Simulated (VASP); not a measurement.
# YHg (Pm-3m) in VASP: single point with LDA

Aim: the single point of YHg with LDA.

Everything below comes from runs of VASP 6.6.1. Logs are shortened: lines on timing, memory, paths and dates and some standing lists are left out, and cuts for length are marked.

### 1 The cell of the first run

Symmetry: Pm-3m, No. 221, cubic system. The conventional cell has a = 3.680 Å, b = 3.680 Å, c = 3.680 Å, α = 90.00°, β = 90.00°, γ = 90.00°. Y (site symmetry m-3m) has 8 Hg at 3.19 Å and 6 Y at 3.68 Å within 4.2 Å. Within 4.2 Å of Hg (site symmetry m-3m) lie 8 Y at 3.19 Å and 6 Hg at 3.68 Å.

### 2 Single point, LDA, collinear spin, zero start

File INCAR:

```
SYSTEM = YHg
PREC = Accurate ; ENCUT = 500
EDIFF = 1E-6 ; ISMEAR = -1
SIGMA = 0.08 ; LREAL = .FALSE.
LASPH = .TRUE. ; NELM = 200
ALGO = Normal ; ISIF = 2
LWAVE = .FALSE. ; LCHARG = .FALSE.
ISPIN = 2 ; MAGMOM = 0 0
LORBIT = 11 ; NUPDOWN = 0.0
LMAXMIX = 4 ; NBANDS = 22
GGA_COMPAT = .FALSE.
```

File KPOINTS:

```
regular mesh
0
G
  9 9 9
  0 0 0
```

File POSCAR:

```
YHg
1.0
    3.6800000000      0.0000000000      0.0000000000
    0.0000000000      3.6800000000      0.0000000000
    0.0000000000      0.0000000000      3.6800000000
Y Hg
1 1
Direct
    0.5000000000      0.5000000000      0.5000000000
    0.0000000000      0.0000000000      0.0000000000
```

Potentials or basis: VASP PAW LDA potentials, release 64 (Y_sv, Hg).

Started as:

```sh
cat potpaw_LDA.64/Y_sv/POTCAR potpaw_LDA.64/Hg/POTCAR > POTCAR
mpirun -np 1 vasp_std > vasp.out
```

OUTCAR:

```text
SYSTEM = YHg
   PREC = Accurate
   ENCUT = 500
   EDIFF = 1E-6
   ISMEAR = -1
   LREAL = .FALSE.
   LASPH = .TRUE.
   NELM = 200
   ISIF = 2
   ISPIN = 2
   LORBIT = 11
   NUPDOWN = 0.0

 ion  position               nearest neighbor table
   1  0.500  0.500  0.500-   2 3.19   2 3.19   2 3.19   2 3.19   2 3.19   2 3.19   2 3.19   2 3.19

   2  0.000  0.000  0.000-   1 3.19   1 3.19   1 3.19   1 3.19   1 3.19   1 3.19   1 3.19   1 3.19

  LATTYP: Found a simple cubic cell.
 ALAT       =     3.6800000000

  Lattice vectors:

 A1 = (   3.6800000000,   0.0000000000,   0.0000000000)
 A2 = (   0.0000000000,   3.6800000000,   0.0000000000)
 A3 = (   0.0000000000,   0.0000000000,   3.6800000000)

Analysis of symmetry for initial positions (statically):
=====================================================================
 Subroutine PRICEL returns:
 Original cell was already a primitive cell.

 Routine SETGRP: Setting up the symmetry group for a
 simple cubic supercell.

 Subroutine GETGRP returns: Found 48 space group operations
 (whereof 48 operations were pure point group operations)
 out of a pool of 48 trial point group operations.

The static configuration has the point symmetry O_h .

Analysis of symmetry for dynamics (positions and initial velocities):
=====================================================================
 Subroutine PRICEL returns:
 Original cell was already a primitive cell.

 Routine SETGRP: Setting up the symmetry group for a
 simple cubic supercell.

 Subroutine GETGRP returns: Found 48 space group operations
 (whereof 48 operations were pure point group operations)
 out of a pool of 48 trial point group operations.

The dynamic configuration has the point symmetry O_h .

Analysis of structural, dynamic, and magnetic symmetry:
=====================================================================
 Subroutine PRICEL returns:
 Original cell was already a primitive cell.

 Routine SETGRP: Setting up the symmetry group for a
 simple cubic supercell.

 Subroutine GETGRP returns: Found 48 space group operations
 (whereof 48 operations were pure point group operations)
 out of a pool of 48 trial point group operations.

The overall configuration has the point symmetry O_h .

 Subroutine INISYM returns: Found 48 space group operations
 (whereof 48 operations are pure point group operations),
 and found     1 'primitive' translations

----------------------------------------------------------------------------------------

                                     Primitive cell

  volume of cell :      49.8360

  direct lattice vectors                    reciprocal lattice vectors
     3.680000000  0.000000000  0.000000000     0.271739130  0.000000000  0.000000000
     0.000000000  3.680000000  0.000000000     0.000000000  0.271739130  0.000000000
     0.000000000  0.000000000  3.680000000     0.000000000  0.000000000  0.271739130

  length of vectors
     3.680000000  3.680000000  3.680000000     0.271739130  0.271739130  0.271739130

  position of ions in fractional coordinates (direct lattice)
     0.500000000  0.500000000  0.500000000
     0.000000000  0.000000000  0.000000000

  ion indices of the primitive-cell ions
   primitive index   ion index
                 1           1
                 2           2

----------------------------------------------------------------------------------------

 KPOINTS: regular mesh

Automatic generation of k-mesh.
 Grid dimensions read from file:
 generate k-points for:    9    9    9

 Generating k-lattice:

  Cartesian coordinates                     Fractional coordinates (reciprocal lattice)
     0.030193237  0.000000000  0.000000000     0.111111111  0.000000000  0.000000000
     0.000000000  0.030193237  0.000000000     0.000000000  0.111111111  0.000000000
     0.000000000  0.000000000  0.030193237     0.000000000  0.000000000  0.111111111

  Length of vectors
     0.030193237  0.030193237  0.030193237

  Shift w.r.t. Gamma in fractional coordinates (k-lattice)
     0.000000000  0.000000000  0.000000000

 Subroutine IBZKPT returns following result:
 ===========================================

 Found     35 irreducible k-points:

 Following reciprocal coordinates:
            Coordinates               Weight
  0.000000  0.000000  0.000000      1.000000
  0.111111  0.000000  0.000000      6.000000
  0.222222  0.000000  0.000000      6.000000
  0.333333  0.000000  0.000000      6.000000
  0.444444  0.000000  0.000000      6.000000
  0.111111  0.111111  0.000000     12.000000
[... 16 lines left out ...]
  0.333333  0.333333  0.111111     24.000000
  0.444444  0.333333  0.111111     48.000000
 [... further k-points ...]
   k-points           NKPTS =     35   k-points in BZ     NKDIM =     35   number of bands    NBANDS=     22
   number of dos      NEDOS =    301   number of ions     NIONS =      2
   total plane-waves  NPLWV =  21952
   dimension x,y,z NGX =    28 NGY =   28 NGZ =   28
   dimension x,y,z NGXF=    56 NGYF=   56 NGZF=   56
   ions per type =               1   1
   NGX,Y,Z   is equivalent  to a cutoff of  12.65, 12.65, 12.65 a.u.
   NGXF,Y,Z  is equivalent  to a cutoff of  25.30, 25.30, 25.30 a.u.
 SYSTEM =  YHg
   PREC   = accura    normal or accurate (medium, high low for compatibility)
   ISTART =      0    job   : 0-new  1-cont  2-samecut
   ICHARG =      2    charge: 1-file 2-atom 10-const
   ISPIN  =      2    spin polarized calculation?
   LNONCOLLINEAR =      F non collinear calculations
   LSORBIT =      F    spin-orbit coupling
   LASPH  =      T    aspherical Exc in radial PAW
   ENCUT  =  500.0 eV  36.75 Ry    6.06 a.u.   6.71  6.71  6.71*2*pi/ulx,y,z
   NELM   =    200;   NELMIN=  2; NELMDL= -5     # of ELM steps
   EDIFF  = 0.1E-05   stopping-criterion for ELM
   LREAL  =      F    real-space projection
   EDIFFG = 0.1E-04   stopping-criterion for IOM
   NSW    =      0    number of steps for IOM
   IBRION =     -1    ionic relax: 0-MD 1-quasi-New 2-CG
   NFREE  =      0    steps in history (QN), initial steepest desc. (CG)
   ISIF   =      2    stress and relaxation
   ISYM   =      2    0-nonsym 1-usesym 2-fastsym
   POTIM  = 0.5000    time-step for ionic-motion
   TEBEG  =    0.0;   TEEND  =   0.0 temperature during run
   PSTRESS=    0.0 pullay stress
   NELECT =      23.0000    total number of electrons
   NUPDOWN=       0.0000    fix difference up-down
   EMIN   =  10.00;   EMAX   =-10.00  energy-range for DOS
   EFERMI =   0.00;   METHOD = LEGACY
   ISMEAR =    -1;   SIGMA  =   0.08  broadening in eV -4-tet -1-fermi 0-gaus
   EFERMI_NEDOS =   21; number of points for ismear=-14 and -15
   IALGO  =     38    algorithm
   IMIX   =      4    mixing-type and parameters
     AMIX     =   0.40;   BMIX     =  1.00
     AMIX_MAG =   1.60;   BMIX_MAG =  1.00
  volume/ion in A,a.u.               =      24.92       168.16
  Fermi-wavevector in a.u.,A,eV,Ry     =   1.265133  2.390755 21.776972  1.600562
  Thomas-Fermi vector in A             =   2.398402
   LORBIT       =     11    0 simple, 1 ext, 2 COOP (PROOUT), +10 PAW based schemes
   GGA     = CA    functional components
   LHFCALC =     F    Hartree Fock is set to
   AEXX    =    0.0000 exact exchange contribution
   IVDW    =     0    specifies the selected vdW correction
   LEPSILON=     F    determine dielectric tensor
   LRPA    =     F    only Hartree local field effects (RPA)
 spin polarized calculation
  energy-cutoff  :      500.00
  volume of cell :       49.84
 maximum number of plane-waves:      1309
 NGX is ok and might be reduce to    28

 number of electron      23.0000002 magnetization       0.0000000

 number of electron      23.0000002 magnetization      -0.0000000

 Free energy of the ion-electron system (eV)
  ---------------------------------------------------
  ext. energy  EPLUGINS =         0.00000000
  ---------------------------------------------------
  free energy    TOTEN  =        -9.21018059 eV

  energy without entropy =       -9.16845325  energy(sigma->0) =       -9.18931692

 E-fermi :   3.8445     XC(G=0): -10.8745

 val. band max:        3.8390155098   @ k =   0.2222   0.2222   0.2222
 cond. band min:       3.8669309496   @ k =   0.4444   0.0000   0.0000
 fundamental gap:      0.0279154397
 Fermi energy:         3.8444596667

 spin component 1

 k-point     1 :       0.0000    0.0000    0.0000
  band No.  band energies     occupation
      1     -39.0598      1.00000
      2     -19.0637      1.00000
      3     -19.0637      1.00000
      4     -19.0637      1.00000
      5      -4.1503      1.00000
      6      -3.9259      1.00000
[... 14 lines left out ...]
     21      16.3942      0.00000
     22      16.3942      0.00000
[... 552 lines left out ...]
  band No.  band energies     occupation
      1     -39.0295      1.00000
      2     -19.2856      1.00000
      3     -19.2239      1.00000
      4     -19.0549      1.00000
      5      -3.8310      1.00000
      6      -3.6761      1.00000
[... 14 lines left out ...]
     21      14.7241      0.00000
     22      16.9921      0.00000

 [... further k-points ...]

 spin component 2

 k-point     1 :       0.0000    0.0000    0.0000
  band No.  band energies     occupation
      1     -39.0598      1.00000
      2     -19.0637      1.00000
      3     -19.0637      1.00000
      4     -19.0637      1.00000
      5      -4.1504      1.00000
      6      -3.9259      1.00000
[... 14 lines left out ...]
     21      16.3942      0.00000
     22      16.3942      0.00000
[... 552 lines left out ...]
  band No.  band energies     occupation
      1     -39.0295      1.00000
      2     -19.2856      1.00000
      3     -19.2239      1.00000
      4     -19.0549      1.00000
      5      -3.8310      1.00000
      6      -3.6761      1.00000
[... 14 lines left out ...]
     21      14.7241      0.00000
     22      16.9921      0.00000

 [... further k-points ...]

------------------------ aborting loop because EDIFF is reached ----------------------------------------

  FORCE on cell =-STRESS in cart. coord.  units (eV):
  Direction    XX          YY          ZZ          XY          YZ          ZX
  --------------------------------------------------------------------------------------
  -------------------------------------------------------------------------------------
  Total       -0.9782853     -0.9782853     -0.9782853      0.0000000      0.0000000      0.0000000
  in kB      -31.4508703    -31.4508703    -31.4508703      0.0000000      0.0000000      0.0000000
  external PRESSURE =     -31.4508703 kB  Pullay stress =       0.0000000 kB

 VOLUME and BASIS-vectors are now :
 -----------------------------------------------------------------------------
  energy-cutoff  :      500.00
  volume of cell :       49.84
      direct lattice vectors                 reciprocal lattice vectors
     3.680000000  0.000000000  0.000000000     0.271739130  0.000000000  0.000000000
     0.000000000  3.680000000  0.000000000     0.000000000  0.271739130  0.000000000
     0.000000000  0.000000000  3.680000000     0.000000000  0.000000000  0.271739130

 POSITION                                       TOTAL-FORCE (eV/Angst)
 -----------------------------------------------------------------------------------
      1.84000      1.84000      1.84000         0.000000      0.000000      0.000000
      0.00000      0.00000      0.00000         0.000000      0.000000      0.000000
 -----------------------------------------------------------------------------------
    total drift:                               -0.000000      0.000000      0.000000

  FREE ENERGIE OF THE ION-ELECTRON SYSTEM (eV)
  ---------------------------------------------------
  free  energy   TOTEN  =        -9.2101805948 eV

  energy  without entropy=       -9.1684532494  energy(sigma->0) =       -9.18931692

 total charge

# of ion       s       p       d       f       tot
--------------------------------------------------
    1        2.223   6.318   0.898   0.022   9.461
    2        0.895   0.503   9.212   0.000  10.609
--------------------------------------------------
tot          3.118   6.821  10.110   0.022  20.070

 magnetization (x)

# of ion       s       p       d       f       tot
--------------------------------------------------
    1       -0.000  -0.000   0.000   0.000  -0.000
    2       -0.000   0.000  -0.000   0.000  -0.000
--------------------------------------------------
tot         -0.000  -0.000   0.000   0.000  -0.000
```

It took 25 s on 1 thread of Intel Xeon 8481C, shared host; peak memory 0.21 GiB.

Results:

```yaml
Free_energy: -9.2102 eV
Pressure: -3.1 GPa
Net_moment: 0.00 μB per cell
Valence_electrons_inside_the_program's_atomic_spheres: Y 9.46; Hg 10.61
```

Caveat: the cell stands under tension; spin-orbit coupling is left out, which moves the levels of the heavy elements; the total moment is fixed, so each spin has its own Fermi level.
